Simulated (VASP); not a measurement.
# Al in VASP: further runs

Runs on Al. Level: PBE+D3(BJ). Tasks: single point.

Program: VASP 6.6.1. These are calculated values, not measurements. Logs are shortened: lines on timing, memory, paths and dates and some standing lists are left out, and cuts for length are marked.

## 1. The cell of the first run

The cell holds a slab with vacuum, 6 atoms: a = 2.816 Å, b = 2.816 Å, c = 19.797 Å, α = 90.00°, β = 90.00°, γ = 60.00°.

## 2. Single point, PBE+D3(BJ) (the distance across one plane changed)

File INCAR:

```
ALGO     = Fast           # electronic algorithm
EDIFF    = 1E-6           # SCF threshold, eV
ENCUT    = 520            # plane-wave cutoff, eV
GGA      = PE             # functional
ISIF     = 2              # what is computed and relaxed
ISMEAR   = 0              # smearing method
IVDW     = 12             # dispersion correction
LASPH    = T              # aspherical terms in the spheres
LCHARG   = T              # write CHGCAR
LELF     = T              # ELF
LREAL    = F              # projectors in reciprocal space
LVHAR    = T            
LWAVE    = F              # write WAVECAR
NBANDS   = 18             # bands
NELM     = 80             # most SCF steps
PREC     = Accurate       # precision mode
SIGMA    = 0.15           # smearing width, eV
```

File KPOINTS:

```
k-points
0
Gamma
  24 24 5
```

File POSCAR:

```
Al
1.0
    1.9913628294     -1.9913628294      0.0000000000
    1.9913628294      0.0000000000     -1.9913628294
   11.4295529326     11.4295529326     11.4295529326
Al
6
Direct
    0.6666666667      0.6666666667      0.0580648129
    0.0000000000      0.0000000000      0.6388290945
    0.3333333333      0.3333333333      0.1742176692
    0.6666666667      0.6666666667      0.4065233818
    0.0000000000      0.0000000000      0.2903705255
    0.3333333333      0.3333333333      0.5226762382
```

Potentials or basis: VASP PAW PBE potentials, release 64 (Al).

Run with:

```bash
> cat potpaw_PBE.64/Al/POTCAR > POTCAR
> mpirun -np 1 vasp_std > vasp.out
```

OUTCAR:

```text
EDIFF = 1E-6
   ENCUT = 520
   GGA = PE
   ISIF = 2
   ISMEAR = 0
   IVDW = 12
   LASPH = T
   LREAL = F
   NELM = 80
   PREC = Accurate
 IVDW          = 12

 ion  position               nearest neighbor table
   1  0.667  0.667  0.058-   3 2.82   3 2.82   3 2.82
   2  0.000  0.000  0.639-   6 2.82   6 2.82   6 2.82
   3  0.333  0.333  0.174-   1 2.82   1 2.82   5 2.82   5 2.82   5 2.82   1 2.82
   4  0.667  0.667  0.407-   5 2.82   5 2.82   5 2.82   6 2.82   6 2.82   6 2.82
   5  0.000  0.000  0.290-   4 2.82   3 2.82   4 2.82   4 2.82   3 2.82   3 2.82
   6  0.333  0.333  0.523-   2 2.82   2 2.82   2 2.82   4 2.82   4 2.82   4 2.82

  LATTYP: Found a hexagonal cell.
 ALAT       =     2.8162123209
 C/A-ratio  =     7.0295006665

  Lattice vectors:

 A1 = (  -1.9913628294,   0.0000000000,   1.9913628294)
 A2 = (   1.9913628294,  -1.9913628294,   0.0000000000)
 A3 = (  11.4295529326,  11.4295529326,  11.4295529326)

Analysis of symmetry for initial positions (statically):
=====================================================================
 Subroutine PRICEL returns:
 Original cell was already a primitive cell.

 Routine SETGRP: Setting up the symmetry group for a
 hexagonal supercell.

 Subroutine GETGRP returns: Found 12 space group operations
 (whereof  6 operations were pure point group operations)
 out of a pool of 24 trial point group operations.

The static configuration has the point symmetry C_3v.
 The point group associated with its full space group is D_3d.

Analysis of symmetry for dynamics (positions and initial velocities):
=====================================================================
 Subroutine PRICEL returns:
 Original cell was already a primitive cell.

 Routine SETGRP: Setting up the symmetry group for a
 hexagonal supercell.

 Subroutine GETGRP returns: Found 12 space group operations
 (whereof  6 operations were pure point group operations)
 out of a pool of 24 trial point group operations.

The dynamic configuration has the point symmetry C_3v.
 The point group associated with its full space group is D_3d.

 Subroutine INISYM returns: Found 12 space group operations
 (whereof  6 operations are pure point group operations),
 and found     1 'primitive' translations

----------------------------------------------------------------------------------------

                                     Primitive cell

  volume of cell :     135.9726

[... 102 lines left out ...]
   ISIF   =      2    stress and relaxation
   ISYM   =      2    0-nonsym 1-usesym 2-fastsym
   POTIM  = 0.5000    time-step for ionic-motion
   TEBEG  =    0.0;   TEEND  =   0.0 temperature during run
   PSTRESS=    0.0 pullay stress
   NELECT =      18.0000    total number of electrons
   NUPDOWN=      -1.0000    fix difference up-down
   EMIN   =  10.00;   EMAX   =-10.00  energy-range for DOS
   EFERMI =   0.00;   METHOD = LEGACY
   ISMEAR =     0;   SIGMA  =   0.15  broadening in eV -4-tet -1-fermi 0-gaus
   EFERMI_NEDOS =   21; number of points for ismear=-14 and -15
   IALGO  =     68    algorithm
   IMIX   =      4    mixing-type and parameters
     AMIX     =   0.40;   BMIX     =  1.00
     AMIX_MAG =   1.60;   BMIX_MAG =  1.00
  volume/ion in A,a.u.               =      22.66       152.93
  Fermi-wavevector in a.u.,A,eV,Ry     =   0.834351  1.576694  9.471572  0.696141
  Thomas-Fermi vector in A             =   1.947727
   LORBIT       =      0    0 simple, 1 ext, 2 COOP (PROOUT), +10 PAW based schemes
   GGA     = PE    functional components
   LHFCALC =     F    Hartree Fock is set to
   AEXX    =    0.0000 exact exchange contribution
   IVDW    =    12    specifies the selected vdW correction
   LEPSILON=     F    determine dielectric tensor
   LRPA    =     F    only Hartree local field effects (RPA)
 non-spin polarized calculation
 RMM-DIIS sequential band-by-band and
 Gauss-broadening in eV      SIGMA  =   0.15
  energy-cutoff  :      520.00
  volume of cell :      135.97
 maximum number of plane-waves:      3690
 NGX is ok and might be reduce to    24

 number of electron      18.0000000 magnetization

 Free energy of the ion-electron system (eV)
  ---------------------------------------------------
  ext. energy  EPLUGINS =         0.00000000
  ---------------------------------------------------
  free energy    TOTEN  =       -21.74962697 eV

  energy without entropy =      -21.71851078  energy(sigma->0) =      -21.73406888

 E-fermi :   4.7360     XC(G=0):  -8.0564

 val. band max:        4.6899960307   @ k =  -0.4583   0.2500   0.0000
 cond. band min:       4.7678845109   @ k =   0.4583   0.5000   0.4000
 fundamental gap:      0.0778884802
 Fermi energy:         4.7359699770

 k-point     1 :       0.0000    0.0000    0.0000
  band No.  band energies     occupation
      1      -6.5199      2.00000
      2      -6.0096      2.00000
      3      -5.1724      2.00000
      4      -4.0238      2.00000
      5      -2.5849      2.00000
      6      -0.8386      2.00000
[... 481 lines left out ...]
      5       0.5793      2.00000
      6       1.2980      2.00000
[... 10 lines left out ...]
     17       9.6908      0.00000
     18      10.3979      0.00000

 [... further k-points ...]

------------------------ aborting loop because EDIFF is reached ----------------------------------------

 Edisp (eV)   -1.77204

 E8    (eV) :    -0.8061

  FORCE on cell =-STRESS in cart. coord.  units (eV):
  Direction    XX          YY          ZZ          XY          YZ          ZX
  --------------------------------------------------------------------------------------
  -------------------------------------------------------------------------------------
  Total      -0.44997    -0.44997    -0.44997     0.60540     0.60540     0.60540
  in kB      -5.30199    -5.30199    -5.30199     7.13351     7.13351     7.13351
  external pressure =       -5.30 kB  Pullay stress =        0.00 kB

 VOLUME and BASIS-vectors are now :
 -----------------------------------------------------------------------------
  energy-cutoff  :      520.00
  volume of cell :      135.97
      direct lattice vectors                 reciprocal lattice vectors
     1.991362829 -1.991362829  0.000000000     0.167389553 -0.334779105  0.167389553
     1.991362829  0.000000000 -1.991362829     0.167389553  0.167389553 -0.334779105
    11.429552933 11.429552933 11.429552933     0.029164162  0.029164162  0.029164162

 POSITION                                       TOTAL-FORCE (eV/Angst)
 -----------------------------------------------------------------------------------
      3.31881     -0.66392     -0.66392        -0.082118     -0.082118     -0.082118
      7.30153      7.30153      7.30153         0.082118      0.082118      0.082118
      3.31881      1.32744      1.32744         0.069341      0.069341      0.069341
      7.30153      3.31881      3.31881         0.023920      0.023920      0.023920
      3.31881      3.31881      3.31881        -0.023920     -0.023920     -0.023920
      7.30153      5.31017      5.31017        -0.069341     -0.069341     -0.069341
 -----------------------------------------------------------------------------------
    total drift:                               -0.000001     -0.000001     -0.000001

  FREE ENERGIE OF THE ION-ELECTRON SYSTEM (eV)
  ---------------------------------------------------
  free  energy   TOTEN  =       -23.5216628901 eV

  energy  without entropy=      -23.4905467043  energy(sigma->0) =      -23.50610480
```

OSZICAR:

```text
N       E                     dE             d eps       ncg     rms          rms(c)
DAV:   1     0.248796516106E+02    0.24880E+02   -0.60775E+03 10044   0.770E+02
DAV:   2    -0.204700182688E+02   -0.45350E+02   -0.42627E+02 12940   0.113E+02
DAV:   3    -0.224811800322E+02   -0.20112E+01   -0.19659E+01 14072   0.215E+01
DAV:   4    -0.225491787716E+02   -0.67999E-01   -0.67948E-01 15588   0.459E+00
DAV:   5    -0.225509236430E+02   -0.17449E-02   -0.17448E-02 14844   0.649E-01    0.368E+00
RMM:   6    -0.225345016915E+02    0.16422E-01   -0.12026E+00 12125   0.207E+00    0.276E+00
RMM:   7    -0.218527072264E+02    0.68179E+00   -0.21682E-01 11389   0.110E+00    0.162E+00
RMM:   8    -0.217584462719E+02    0.94261E-01   -0.10261E-01 11929   0.104E+00    0.426E-01
RMM:   9    -0.217498030888E+02    0.86432E-02   -0.17405E-02 13050   0.534E-01    0.200E-01
RMM:  10    -0.217478991816E+02    0.19039E-02   -0.47431E-03 12919   0.314E-01    0.890E-02
RMM:  11    -0.217481690990E+02   -0.26992E-03   -0.27768E-03 12751   0.207E-01    0.362E-02
RMM:  12    -0.217491843884E+02   -0.10153E-02   -0.10727E-03 13116   0.134E-01    0.181E-02
RMM:  13    -0.217495945247E+02   -0.41014E-03   -0.28372E-04 13150   0.851E-02    0.883E-03
RMM:  14    -0.217496263864E+02   -0.31862E-04   -0.10185E-04 13152   0.503E-02    0.110E-02
RMM:  15    -0.217496268568E+02   -0.47037E-06   -0.20541E-05 12616   0.209E-02    0.128E-02
RMM:  16    -0.217496269682E+02   -0.11146E-06   -0.23860E-06 10050   0.783E-03
   1 F= -.23521663E+02 E0= -.23506105E+02  d E =-.311162E-01
```

Wall time 25 min (1 thread of AMD EPYC 7R13, shared host); peak memory 0.63 GiB.

Results:

```
Free energy                : -23.5217 eV
Largest force              : 0.142 eV/Å
Band gap on the k mesh     : zero (bands 9 and 10 overlap by 3.31 eV)
Dispersion energy per atom : -0.295 eV
```

Forces on the atoms (eV/Å):
```
Al  -0.082 -0.082 -0.082
Al   0.082  0.082  0.082
Al   0.069  0.069  0.069
Al   0.024  0.024  0.024
Al  -0.024 -0.024 -0.024
Al  -0.069 -0.069 -0.069
```

Caveat: the cell differs from its parent crystal (the distance across one plane changed); there is no dipole correction, which matters where the two faces differ.

## 3. Single point, PBE+D3(BJ) (the distance across one plane changed)

File INCAR:

```
  ALGO = Fast
  EDIFF = 1E-6
  ENCUT = 520
  GGA = PE
  ISIF = 2
  ISMEAR = 0
  IVDW = 12
  LASPH = T
  LCHARG = F
  LREAL = F
  LWAVE = F
  NBANDS = 18
  NELM = 60
  PREC = Accurate
  SIGMA = 0.15
```

KPOINTS is that of step 2.

File POSCAR:

```
Al
1.0
    1.9913628294     -1.9913628294      0.0000000000
    1.9913628294      0.0000000000     -1.9913628294
    8.3984640194      8.3984640194      8.3984640194
Al
6
Direct
    0.6666666667      0.6666666667      0.0790209794
    0.0000000000      0.0000000000      0.8693888470
    0.3333333333      0.3333333333      0.2370945529
    0.6666666667      0.6666666667      0.5532416999
    0.0000000000      0.0000000000      0.3951681264
    0.3333333333      0.3333333333      0.7113152735
```

Potentials or basis: VASP PAW PBE potentials, release 64 (Al).

Run with:

```bash
> cat potpaw_PBE.64/Al/POTCAR > POTCAR
> mpirun -np 1 vasp_std > vasp.out
```

Wall time 4.2 min (1 thread of Intel Xeon 6975P-C (Granite Rapids), shared host); peak memory 0.49 GiB.

Results (log left out):

```
Free energy                : -24.1966 eV
Pressure                   : -1.8 GPa
Largest force              : 0.666 eV/Å
Band gap on the k mesh     : zero (bands 9 and 10 overlap by 4.51 eV)
Dispersion energy per atom : -0.334 eV
```

Forces on the atoms (eV/Å):
```
Al  -0.385 -0.385 -0.385
Al   0.385  0.385  0.385
Al   0.033  0.033  0.033
Al   0.003  0.003  0.003
Al  -0.003 -0.003 -0.003
Al  -0.033 -0.033 -0.033
```

Stress tensor (GPa, compression positive):
```
-1.76 -0.17 -0.17
-0.17 -1.76 -0.17
-0.17 -0.17 -1.76
```

Levels at points of the mesh, in eV from the Fermi level:
| k point | band 4 | band 5 | band 6 | band 7 | band 8 | band 9 | band 10 | band 11 | band 12 | band 13 |
| --- | --- | --- | --- | --- | --- | --- | --- | --- | --- | --- |
| (0.00, 0.00, 0.00) | -8.58 | -7.88 | -4.97 | -4.66 | -0.43 | 0.05 | 5.40 | 5.69 | 11.20 | 11.20 |
| (0.50, 0.00, 0.00) | -4.62 | -4.21 | -4.02 | -2.99 | -2.38 | -2.00 | -1.42 | 0.93 | 1.04 | 1.24 |

Caveat: the cell differs from its parent crystal (the distance across one plane changed).

## 4. Single point, PBE+D3(BJ) (the distance across one plane changed)

File INCAR:

```
  ALGO = Fast
  EDIFF = 1E-7
  ENCUT = 520
  GGA = PE
  ISIF = 2
  ISMEAR = 0
  IVDW = 12
  LASPH = True
  LCHARG = True
  LELF = True
  LREAL = False
  LVHAR = True
  LWAVE = False
  NBANDS = 18
  NELM = 60
  PREC = Accurate
  SIGMA = 0.15
```

KPOINTS is that of step 3.

File POSCAR:

```
Al
1.0
    1.9913628294     -1.9913628294      0.0000000000
    1.9913628294      0.0000000000     -1.9913628294
    8.5428015867      8.5428015867      8.5428015867
Al
6
Direct
    0.6666666667      0.6666666667      0.0776858558
    0.0000000000      0.0000000000      0.8546998167
    0.3333333333      0.3333333333      0.2330886480
    0.6666666667      0.6666666667      0.5438942323
    0.0000000000      0.0000000000      0.3884914402
    0.3333333333      0.3333333333      0.6992970245
```

Run with:

```bash
> cat potpaw_PBE.64/Al/POTCAR > POTCAR
> mpirun -np 1 vasp_std > vasp.out
```

Run time: 4 min. Hardware: 1 thread of Intel Xeon 6975P-C (Granite Rapids), shared host; peak memory 0.51 GiB.

Results (log left out):

```
Free energy                : -24.0575 eV
Pressure                   : -1.7 GPa
Largest force              : 0.611 eV/Å
Band gap on the k mesh     : zero (bands 9 and 10 overlap by 4.32 eV)
Dispersion energy per atom : -0.330 eV
```

Forces in eV/Å, atoms in the order of the input:
```
Al  -0.353 -0.353 -0.353
Al   0.353  0.353  0.353
Al   0.043  0.043  0.043
Al   0.008  0.008  0.008
Al  -0.008 -0.008 -0.008
Al  -0.043 -0.043 -0.043
```

Levels at points of the mesh, in eV from the Fermi level:
```tsv
k point	band 6	band 7	band 8	band 9	band 10	band 11	band 12	band 13
(0.00, 0.00, 0.00)	-5.10	-4.55	-0.66	-0.01	5.02	5.40	11.22	11.22
(0.50, 0.00, 0.00)	-3.95	-3.00	-2.39	-1.82	-1.33	0.87	0.92	1.34
```

Caveat: the cell differs from its parent crystal (the distance across one plane changed).

## 5. Overview

```tsv
cell	further INCAR settings	gap on the mesh (eV)	pressure (GPa)	largest force (eV/Å)
a = 2.816, b = 2.816, c = 19.797 Å, angles 90.0, 90.0, 60.0°, 6 atoms	ALGO = Fast; EDIFF = 1e-06; NBANDS = 18	none	-	0.14
a = 2.816, b = 2.816, c = 14.547 Å, angles 90.0, 90.0, 60.0°, 6 atoms	ALGO = Fast; EDIFF = 1e-06; NBANDS = 18	none	-1.8	0.67
a = 2.816, b = 2.816, c = 14.797 Å, angles 90.0, 90.0, 60.0°, 6 atoms	ALGO = Fast; EDIFF = 1e-07; NBANDS = 18	none	-1.7	0.61
```

Alike in all rows: task single point; level PBE+D3(BJ); potentials or basis VASP PAW PBE potentials, release 64 (Al); no spin polarisation; k mesh 24 × 24 × 5; cutoff (eV) 520; smearing gaussian 0.15 eV.

Caveats: there is no dipole correction, which matters where the two faces differ (at least some runs).

Absolute energies hang on the potentials; compare differences alone.

The gap in the log of VASP goes by the Fermi energy; the results here count the filled bands.